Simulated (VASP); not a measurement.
Wanted: the native input for a VASP 6.6.1 run.

```yaml
Task: single point
Functional: PBE
Potentials_or_basis: VASP PAW PBE potentials, release 64 (Zn)
Cutoff: 500 eV
k_mesh: 16 × 16 × 16
Occupations: methfessel-paxton, width 0.1 eV
Spin: no spin polarisation
Dipole_correction: no
Further_INCAR_settings: ALGO = Normal; EDIFF = 1e-06; NBANDS = 12
```

The structure of Zn lies in POSCAR:

```
Zn
1.0
    2.6300988757      0.0000000000      0.0000000000
    0.0000000000      2.6300988757      0.0000000000
    0.0000000000      0.0000000000      2.6300988757
Zn
1
Direct
    0.0000000000      0.0000000000      0.0000000000
```

This isn't the form of Zn at room conditions, which is hcp.

These files were run (other wordings do the same):

INCAR

```
PREC = Accurate ; ENCUT = 500
EDIFF = 1E-6 ; ISMEAR = 1
SIGMA = 0.1 ; LREAL = False
LASPH = True ; NELM = 120
ALGO = Normal ; ISIF = 2
LWAVE = False ; LCHARG = False
GGA = PE ; NBANDS = 12
GGA_COMPAT = False
```

KPOINTS

```
Automatic mesh
0
Gamma
  16 16 16
```

Potentials or basis: VASP PAW PBE potentials, release 64 (Zn).

Run with:

```bash
$ cat potpaw_PBE.64/Zn/POTCAR > POTCAR
$ mpirun -np 1 vasp_std > vasp.out
```

It gave:

The pressure is 0.2 GPa and the band gap on the k mesh is zero (bands 6 and 7 overlap by 8.26 eV).

Wall time 15 s on 1 thread of Intel(R) Xeon(R) Processor (Emerald Rapids), with other jobs on the host, peak memory 0.14 GiB.
